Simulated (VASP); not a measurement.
# NaH (R3m) in VASP: a series of runs

The runs below take NaH through single point, relaxation of cell and atoms, with PBE.

Program: VASP 6.6.1. These are calculated values, not measurements. Logs are shortened: lines on timing, memory, paths and dates and some standing lists are left out, and cuts for length are marked.

**1. The cell of the first run**

The structure is trigonal, space group R3m (No. 160). The conventional cell has a = 3.526 Å, b = 3.526 Å, c = 18.317 Å, α = 90.00°, β = 90.00°, γ = 120.00°. Within 3.1 Å of Na (site symmetry 3m) lie 6 H at 2.25 to 2.80 Å and 1 Na at 3.01 Å. Na (site symmetry 3m) has 4 H at 2.15 to 2.31 Å within 2.8 Å. Within 3.0 Å of H (site symmetry 3m) lie 6 Na at 2.31 to 2.80 Å. Within 2.8 Å of H (site symmetry 3m) lie 4 Na at 2.15 to 2.25 Å.

**2. Single point, PBE**

The input, INCAR:

```
SYSTEM = NaH
PREC = Accurate ; ENCUT = 520
EDIFF = 1E-6 ; ISMEAR = 0
SIGMA = 0.1 ; LREAL = .False.
LASPH = .True. ; NELM = 80
ALGO = Normal ; ISIF = 2
LWAVE = .False. ; LCHARG = .False.
GGA = PE ; NBANDS = 16
```

The input, KPOINTS:

```
Automatic mesh
0
Gamma
  6 6 6
  0 0 0
```

The input, POSCAR:

```
NaH
1.0
    1.7629648000      1.0178482000      6.1056991000
   -1.7629648000      1.0178482000      6.1056991000
    0.0000000000     -2.0356964000      6.1056991000
Na H
2 2
Direct
    0.2419950000      0.2419950000      0.2419950000
    0.4063420000      0.4063420000      0.4063420000
    0.0137680000      0.0137680000      0.0137680000
    0.5235300000      0.5235300000      0.5235300000
```

Potentials or basis: VASP PAW PBE potentials, release 64 (Na_pv, H).

The run is started by

```sh
$ cat potpaw_PBE.64/Na_pv/POTCAR potpaw_PBE.64/H/POTCAR > POTCAR
$ mpirun -np 1 vasp_std > vasp.out
```

OUTCAR:

```text
SYSTEM = NaH
   PREC = Accurate
   ENCUT = 520
   EDIFF = 1E-6
   ISMEAR = 0
   LREAL = .False.
   LASPH = .True.
   NELM = 80
   ISIF = 2
   GGA = PE

 ion  position               nearest neighbor table
   1  0.242  0.242  0.242-
   2  0.406  0.406  0.406-
   3  0.014  0.014  0.014-
   4  0.524  0.524  0.524-

  LATTYP: Found a trigonal (rhomboedric) cell.
 ALAT       =     6.4361184998
 COS(alpha) =     0.8499385241

  Lattice vectors:

 A1 = (   1.7629648000,   1.0178482000,   6.1056991000)
 A2 = (  -1.7629648000,   1.0178482000,   6.1056991000)
 A3 = (   0.0000000000,  -2.0356964000,   6.1056991000)

Analysis of symmetry for initial positions (statically):
=====================================================================
 Subroutine PRICEL returns:
 Original cell was already a primitive cell.

 Routine SETGRP: Setting up the symmetry group for a
 trigonal (rhombohedral) supercell.

 Subroutine GETGRP returns: Found  6 space group operations
 (whereof  6 operations were pure point group operations)
 out of a pool of 12 trial point group operations.

The static configuration has the point symmetry C_3v.

Analysis of symmetry for dynamics (positions and initial velocities):
=====================================================================
 Subroutine PRICEL returns:
 Original cell was already a primitive cell.

 Routine SETGRP: Setting up the symmetry group for a
 trigonal (rhombohedral) supercell.

 Subroutine GETGRP returns: Found  6 space group operations
 (whereof  6 operations were pure point group operations)
 out of a pool of 12 trial point group operations.

The dynamic configuration has the point symmetry C_3v.

 Subroutine INISYM returns: Found  6 space group operations
 (whereof  6 operations are pure point group operations),
 and found     1 'primitive' translations

----------------------------------------------------------------------------------------

                                     Primitive cell

  volume of cell :      65.7375

  direct lattice vectors                    reciprocal lattice vectors
     1.762964800  1.017848200  6.105699100     0.283613150  0.163744129  0.054593803
    -1.762964800  1.017848200  6.105699100    -0.283613150  0.163744129  0.054593803
     0.000000000 -2.035696400  6.105699100     0.000000000 -0.327488257  0.054593803

  length of vectors
     6.436118500  6.436118500  6.436118499     0.332007593  0.332007593  0.332007593

  position of ions in fractional coordinates (direct lattice)
     0.241995000  0.241995000  0.241995000
     0.406342000  0.406342000  0.406342000
     0.013768000  0.013768000  0.013768000
     0.523530000  0.523530000  0.523530000

  ion indices of the primitive-cell ions
   primitive index   ion index
                 1           1
                 2           2
                 3           3
                 4           4

----------------------------------------------------------------------------------------

 KPOINTS: Automatic mesh

Automatic generation of k-mesh.
 Grid dimensions read from file:
 generate k-points for:    6    6    6

 Generating k-lattice:

  Cartesian coordinates                     Fractional coordinates (reciprocal lattice)
     0.047268858  0.027290688  0.009098967     0.166666667  0.000000000  0.000000000
    -0.047268858  0.027290688  0.009098967     0.000000000  0.166666667  0.000000000
     0.000000000 -0.054581376  0.009098967     0.000000000  0.000000000  0.166666667

  Length of vectors
     0.055334599  0.055334599  0.055334599

  Shift w.r.t. Gamma in fractional coordinates (k-lattice)
     0.000000000  0.000000000  0.000000000

 Subroutine IBZKPT returns following result:
 ===========================================

 Found     32 irreducible k-points:

 Following reciprocal coordinates:
            Coordinates               Weight
  0.000000  0.000000  0.000000      1.000000
  0.166667 -0.000000 -0.000000      6.000000
  0.333333 -0.000000 -0.000000      6.000000
  0.500000 -0.000000 -0.000000      3.000000
  0.166667  0.166667 -0.000000      6.000000
  0.333333  0.166667 -0.000000     12.000000
[... 16 lines left out ...]
  0.500000  0.500000  0.166667      6.000000
 -0.333333  0.500000  0.166667     12.000000
 [... further k-points ...]
   k-points           NKPTS =     32   k-points in BZ     NKDIM =     32   number of bands    NBANDS=     16
   number of dos      NEDOS =    301   number of ions     NIONS =      4
   total plane-waves  NPLWV = 110592
   dimension x,y,z NGX =    48 NGY =   48 NGZ =   48
   dimension x,y,z NGXF=    96 NGYF=   96 NGZF=   96
   ions per type =               2   2
   NGX,Y,Z   is equivalent  to a cutoff of  12.40, 12.40, 12.40 a.u.
   NGXF,Y,Z  is equivalent  to a cutoff of  24.80, 24.80, 24.80 a.u.
 SYSTEM =  NaH
   PREC   = accura    normal or accurate (medium, high low for compatibility)
   ISTART =      0    job   : 0-new  1-cont  2-samecut
   ICHARG =      2    charge: 1-file 2-atom 10-const
   ISPIN  =      1    spin polarized calculation?
   LNONCOLLINEAR =      F non collinear calculations
   LSORBIT =      F    spin-orbit coupling
   LASPH  =      T    aspherical Exc in radial PAW
   ENCUT  =  520.0 eV  38.22 Ry    6.18 a.u.  11.97 11.97 11.97*2*pi/ulx,y,z
   NELM   =     80;   NELMIN=  2; NELMDL= -5     # of ELM steps
   EDIFF  = 0.1E-05   stopping-criterion for ELM
   LREAL  =      F    real-space projection
   EDIFFG = 0.1E-04   stopping-criterion for IOM
   NSW    =      0    number of steps for IOM
   IBRION =     -1    ionic relax: 0-MD 1-quasi-New 2-CG
   NFREE  =      0    steps in history (QN), initial steepest desc. (CG)
   ISIF   =      2    stress and relaxation
   ISYM   =      2    0-nonsym 1-usesym 2-fastsym
   POTIM  = 0.5000    time-step for ionic-motion
   TEBEG  =    0.0;   TEEND  =   0.0 temperature during run
   PSTRESS=    0.0 pullay stress
   NELECT =      16.0000    total number of electrons
   NUPDOWN=      -1.0000    fix difference up-down
   EMIN   =  10.00;   EMAX   =-10.00  energy-range for DOS
   EFERMI =   0.00;   METHOD = LEGACY
   ISMEAR =     0;   SIGMA  =   0.10  broadening in eV -4-tet -1-fermi 0-gaus
   EFERMI_NEDOS =   21; number of points for ismear=-14 and -15
   IALGO  =     38    algorithm
   IMIX   =      4    mixing-type and parameters
     AMIX     =   0.40;   BMIX     =  1.00
     AMIX_MAG =   1.60;   BMIX_MAG =  1.00
  volume/ion in A,a.u.               =      16.43       110.90
  Fermi-wavevector in a.u.,A,eV,Ry     =   1.022140  1.931565 14.214962  1.044770
  Thomas-Fermi vector in A             =   2.155803
   LORBIT       =      0    0 simple, 1 ext, 2 COOP (PROOUT), +10 PAW based schemes
   GGA     = PE    functional components
   LHFCALC =     F    Hartree Fock is set to
   AEXX    =    0.0000 exact exchange contribution
   IVDW    =     0    specifies the selected vdW correction
   LEPSILON=     F    determine dielectric tensor
   LRPA    =     F    only Hartree local field effects (RPA)
 non-spin polarized calculation
 Gauss-broadening in eV      SIGMA  =   0.10
  energy-cutoff  :      520.00
  volume of cell :       65.74
 maximum number of plane-waves:      1816
   NGX = 23   NGY = 23   NGZ = 23

 number of electron      16.0000000 magnetization

 Free energy of the ion-electron system (eV)
  ---------------------------------------------------
  ext. energy  EPLUGINS =         0.00000000
  ---------------------------------------------------
  free energy    TOTEN  =        -9.88034740 eV

  energy without entropy =       -9.88034740  energy(sigma->0) =       -9.88034740

 E-fermi :  -1.1296     XC(G=0):  -7.1571

 val. band max:       -1.6393249425   @ k =  -0.1667   0.3333   0.1667
 cond. band min:       1.6208666397   @ k =   0.0000   0.0000   0.0000
 fundamental gap:      3.2601915821
 Fermi energy:        -1.1296143205

 k-point     1 :       0.0000    0.0000    0.0000
  band No.  band energies     occupation
      1     -23.9255      2.00000
      2     -23.9102      2.00000
      3     -23.9102      2.00000
      4     -23.7798      2.00000
      5     -23.7204      2.00000
      6     -23.7204      2.00000
[... 8 lines left out ...]
     15      12.7916      0.00000
     16      12.7916      0.00000

 k-point     2 :       0.1667   -0.0000   -0.0000
  band No.  band energies     occupation
      1     -23.9234      2.00000
      2     -23.9219      2.00000
      3     -23.9132      2.00000
      4     -23.7793      2.00000
      5     -23.7334      2.00000
      6     -23.7233      2.00000
[... 8 lines left out ...]
     15      11.4239      0.00000
     16      12.5043      0.00000

 k-point     3 :       0.3333   -0.0000   -0.0000
  band No.  band energies     occupation
      1     -23.9492      2.00000
      2     -23.9191      2.00000
      3     -23.9151      2.00000
      4     -23.7783      2.00000
      5     -23.7590      2.00000
      6     -23.7292      2.00000
[... 8 lines left out ...]
     15      10.1381      0.00000
     16      11.6509      0.00000

 k-point     4 :       0.5000   -0.0000   -0.0000
  band No.  band energies     occupation
      1     -23.9620      2.00000
      2     -23.9221      2.00000
      3     -23.9116      2.00000
      4     -23.7780      2.00000
      5     -23.7714      2.00000
      6     -23.7322      2.00000
[... 8 lines left out ...]
     15       9.6576      0.00000
     16      10.5764      0.00000
[... 324 lines left out ...]
 k-point    22 :      -0.1667    0.3333    0.1667
  band No.  band energies     occupation
      1     -23.9553      2.00000
      2     -23.9289      2.00000
      3     -23.9106      2.00000
      4     -23.7789      2.00000
      5     -23.7650      2.00000
      6     -23.7388      2.00000
[... 8 lines left out ...]
     15      10.6225      0.00000
     16      11.3804      0.00000

 k-point    23 :       0.5000    0.5000    0.1667
  band No.  band energies     occupation
      1     -23.9492      2.00000
      2     -23.9193      2.00000
      3     -23.9087      2.00000
      4     -23.7849      2.00000
      5     -23.7588      2.00000
      6     -23.7291      2.00000
[... 8 lines left out ...]
     15      10.7321      0.00000
     16      11.3092      0.00000

 k-point    24 :      -0.3333    0.5000    0.1667
  band No.  band energies     occupation
      1     -23.9553      2.00000
      2     -23.9290      2.00000
      3     -23.9074      2.00000
      4     -23.7823      2.00000
      5     -23.7648      2.00000
      6     -23.7387      2.00000
[... 8 lines left out ...]
     15       9.6207      0.00000
     16      10.6709      0.00000

 [... further k-points ...]

------------------------ aborting loop because EDIFF is reached ----------------------------------------

  FORCE on cell =-STRESS in cart. coord.  units (eV):
  Direction    XX          YY          ZZ          XY          YZ          ZX
  --------------------------------------------------------------------------------------
  -------------------------------------------------------------------------------------
  Total       -0.0017633     -0.0017633      0.0049191      0.0000000      0.0000000      0.0000000
  in kB       -0.0429763     -0.0429763      0.1198906      0.0000000      0.0000000      0.0000000
  external PRESSURE =       0.0113127 kB  Pullay stress =       0.0000000 kB

 VOLUME and BASIS-vectors are now :
 -----------------------------------------------------------------------------
  energy-cutoff  :      520.00
  volume of cell :       65.74
      direct lattice vectors                 reciprocal lattice vectors
     1.762964800  1.017848200  6.105699100     0.283613150  0.163744129  0.054593803
    -1.762964800  1.017848200  6.105699100    -0.283613150  0.163744129  0.054593803
     0.000000000 -2.035696400  6.105699100     0.000000000 -0.327488257  0.054593803

 POSITION                                       TOTAL-FORCE (eV/Angst)
 -----------------------------------------------------------------------------------
      0.00000      0.00000      4.43265         0.000000      0.000000     -0.002412
      0.00000      0.00000      7.44301         0.000000      0.000000      0.001035
      0.00000      0.00000      0.25219         0.000000     -0.000000     -0.001880
      0.00000      0.00000      9.58955         0.000000      0.000000      0.003257
 -----------------------------------------------------------------------------------
    total drift:                                0.000000     -0.000000     -0.000139

  FREE ENERGIE OF THE ION-ELECTRON SYSTEM (eV)
  ---------------------------------------------------
  free  energy   TOTEN  =        -9.8803473954 eV

  energy  without entropy=       -9.8803473954  energy(sigma->0) =       -9.88034740
```

It took 23 s on 1 thread of Intel Xeon 6975P-C (Granite Rapids), shared host; peak memory 0.29 GiB.

What came out:

- Free energy: -9.8803 eV
- Pressure: 0.0 GPa
- Largest force: 0.003 eV/Å
- Band gap on the k mesh: 3.26 eV (least direct gap 3.77 eV)

Forces in eV/Å, atoms in the order of the input:
```
Na   0.000  0.000 -0.002
Na   0.000  0.000  0.001
H    0.000  0.000 -0.002
H    0.000  0.000  0.003
```

A k mesh can miss the band edges.

**3. Single point, PBE**

The input, INCAR:

```
SYSTEM = NaH
PREC = Accurate
ENCUT = 520
EDIFF = 1E-7
ISMEAR = 0
SIGMA = 0.02
LREAL = .FALSE.
LASPH = .TRUE.
NELM = 100
ALGO = Normal
ISIF = 2
LWAVE = .FALSE.
LCHARG = .TRUE.
GGA = PE
LELF = .TRUE.
LVHAR = .TRUE.
NBANDS = 16
```

The input, KPOINTS:

```
Automatic mesh
0
G
  6 6 6
  0 0 0
```

The input, POSCAR:

```
NaH
1.0
    1.7629647984      1.0178482009      6.1056991000
   -1.7629647984      1.0178482009      6.1056991000
    0.0000000000     -2.0356964019      6.1056991000
Na H
2 2
Direct
    0.2419950000      0.2419950000      0.2419950000
    0.4063420000      0.4063420000      0.4063420000
    0.0137680000      0.0137680000      0.0137680000
    0.5235300000      0.5235300000      0.5235300000
```

Potentials or basis: VASP PAW PBE potentials, release 64 (Na_pv, H).

The run is started by

```sh
$ cat potpaw_PBE.64/Na_pv/POTCAR potpaw_PBE.64/H/POTCAR > POTCAR
$ mpirun -np 1 vasp_std > vasp.out
```

Wall time 31 s (1 thread of Intel Xeon 6975P-C (Granite Rapids), shared host); peak memory 0.29 GiB.

The run converged. Its results:

```yaml
Free_energy: -9.8803 eV
Pressure: 0.0 GPa
Band_gap_on_the_k_mesh: 3.26 eV (least direct gap 3.77 eV)
```

Forces on the atoms (eV/Å):
```
Na   0.000  0.000 -0.002
Na   0.000  0.000  0.001
H    0.000  0.000 -0.002
H    0.000  0.000  0.003
```

Levels at points of the mesh, in eV from the valence-band top:
| k point | band 4 | band 5 | band 6 | band 7 | band 8 | band 9 | band 10 | band 11 | band 12 | band 13 |
| --- | --- | --- | --- | --- | --- | --- | --- | --- | --- | --- |
| (0.00, 0.00, 0.00) | -22.14 | -22.08 | -22.08 | -3.09 | -0.92 | 3.26 | 8.78 | 10.74 | 12.78 | 13.30 |
| (0.50, 0.00, 0.00) | -22.14 | -22.13 | -22.09 | -0.50 | -0.40 | 4.59 | 4.91 | 7.17 | 7.80 | 10.37 |
| (0.50, 0.50, 0.00) | -22.14 | -22.13 | -22.09 | -0.67 | -0.08 | 3.68 | 4.82 | 8.36 | 9.39 | 10.03 |
| (0.50, 0.50, 0.50) | -22.15 | -22.08 | -22.08 | -2.38 | -2.13 | 5.52 | 6.35 | 10.94 | 11.88 | 13.21 |

A k mesh can miss the band edges.

**4. Single point, PBE**

The input, INCAR:

```
PREC = Accurate
ENCUT = 520
EDIFF = 1E-6
ISMEAR = 0
SIGMA = 0.1
LREAL = F
LASPH = T
NELM = 60
ALGO = Normal
ISIF = 2
LWAVE = F
LCHARG = F
GGA = PE
NBANDS = 26
```

The input, KPOINTS:

```
Automatic mesh
0
Gamma
  4 2 4
```

The input, POSCAR:

```
NaH
1.0
    1.7629647984      3.0535446028      0.0000000000
   -5.2888943952      3.0535446028      0.0000000000
    0.0000000000     -2.0356964019      6.1056991000
Na H
4 4
Direct
    0.3629925000      0.1209975000      0.7259850000
    0.8629925000      0.6209975000      0.7259850000
    0.6095130000      0.2031710000      0.2190260000
    0.1095130000      0.7031710000      0.2190260000
    0.0206520000      0.0068840000      0.0413040000
    0.5206520000      0.5068840000      0.0413040000
    0.7852950000      0.2617650000      0.5705900000
    0.2852950000      0.7617650000      0.5705900000
```

The run is started by

```sh
$ cat potpaw_PBE.64/Na_pv/POTCAR potpaw_PBE.64/H/POTCAR > POTCAR
$ mpirun -np 1 vasp_std > vasp.out
```

Run time: 24 s. Hardware: 1 thread of Intel Xeon 6975P-C (Granite Rapids), shared host; peak memory 0.23 GiB.

It converged, with:

* Free energy: -19.7525 eV
* Pressure: 0.0 GPa
* Largest force: 0.005 eV/Å
* Band gap on the k mesh: 3.23 eV

Forces on the atoms (eV/Å):
```
Na   0.001  0.000 -0.002
Na   0.001  0.000 -0.002
Na   0.000  0.000 -0.001
Na   0.000  0.000 -0.001
H    0.000  0.000 -0.002
H    0.000  0.000 -0.002
H    0.000  0.000  0.005
H    0.000  0.000  0.005
```

Levels at points of the mesh, in eV from the valence-band top:
| k point | band 14 | band 15 | band 16 | band 17 | band 18 | band 19 |
| --- | --- | --- | --- | --- | --- | --- |
| (0.00, 0.00, 0.00) | -0.95 | -0.53 | -0.43 | 3.23 | 4.56 | 4.88 |
| (0.50, 0.00, 0.00) | -0.82 | -0.15 | -0.15 | 4.79 | 4.79 | 5.36 |
| (0.00, 0.50, 0.00) | -2.26 | -0.51 | -0.51 | 4.26 | 4.26 | 6.87 |
| (0.50, 0.50, 0.00) | -0.53 | -0.43 | -0.11 | 3.65 | 4.56 | 4.79 |
| (0.00, 0.00, 0.50) | -2.16 | -0.70 | -0.11 | 3.65 | 4.79 | 5.49 |
| (0.00, 0.50, 0.50) | -1.79 | -1.28 | -1.28 | 5.22 | 5.22 | 6.07 |

Caveat: the k points lie up to 0.52 Å⁻¹ apart. A k mesh can miss the band edges.

(Part 1 of 2 ends here.)
